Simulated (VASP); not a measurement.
Input of a VASP 6.6.1 run:

INCAR

```
SYSTEM = Hg
PREC = Accurate
ENCUT = 520
EDIFF = 1E-6
ISMEAR = -1
SIGMA = 0.03
LREAL = .FALSE.
LASPH = .TRUE.
NELM = 80
ALGO = Normal
ISIF = 2
LWAVE = .FALSE.
LCHARG = .TRUE.
GGA = PE
LELF = .TRUE.
LVHAR = .TRUE.
NBANDS = 19
```

KPOINTS

```
Automatic mesh
0
G
  10 10 10
  0 0 0
```

Contents of POSCAR:

```
Hg
1.0
    0.0000000000      3.7742434032      3.7742434032
    3.7742434032      0.0000000000      3.7742434032
    3.7742434032      3.7742434032      0.0000000000
Hg
2
Direct
    0.0000000000      0.0000000000      0.0000000000
    0.2500000000      0.2500000000      0.2500000000
```

Potentials or basis: VASP PAW PBE potentials, release 64 (Hg).

The run is started by

```console
$ cat potpaw_PBE.64/Hg/POTCAR > POTCAR
$ mpirun -np 1 vasp_std > vasp.out
```

(1) Estimate the pressure.

Answers

(1) 0.1 GPa.

The PBE single point behind this (2 atoms in its input) needed 53 s of wall time on one MPI rank of Intel Xeon Platinum 8488C (Sapphire Rapids). The host was shared with other jobs.
